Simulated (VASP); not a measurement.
Runs of VASP 6.6.1 on Zr. The structure is that of space group P6_3/mmc (No. 194), or close to it. The cells are those of the table. 

```tsv
cell	gap on the mesh (eV)	pressure (GPa)	largest force (eV/Å)
a = 3.232, b = 3.160, c = 5.147 Å, angles 90.0, 90.0, 120.8°, 2 atoms	none	-0.4	0.05
a = 3.232, b = 3.184, c = 5.147 Å, angles 90.0, 90.0, 120.5°, 2 atoms	none	(a)	0.04
a = 3.232, b = 3.136, c = 5.147 Å, angles 90.0, 90.0, 121.0°, 2 atoms	none	0.5	0.08
a = 3.232, b = 3.208, c = 5.147 Å, angles 90.0, 90.0, 120.2°, 2 atoms	none	-2.4	0.02
```

Alike in all rows: task single point; level PBEsol; potentials or basis VASP PAW PBE potentials, release 64 (Zr_sv); no spin polarisation; k mesh 18 × 18 × 10; cutoff (eV) 520; smearing gaussian 0.15 eV.

Fill in the values left out.

(a) -1.5.

Caveats: the PAW data sets were made with another functional, which shifts forces and pressure a little.

A k mesh can miss the band edges, and the runs leave out spin-orbit coupling on Zr.

A gap of «none» marks levels without a gap at the run's occupations.

Cost: 4 timed runs behind this (PBEsol single point; inputs of 2 atoms) needed 4.8 to 5.3 min of wall time each, on one MPI rank of Intel Xeon Platinum 8488C (Sapphire Rapids). Launch command: `mpirun -np 1 vasp_std > vasp.out`. The hosts were shared with other jobs, which can slow a run.
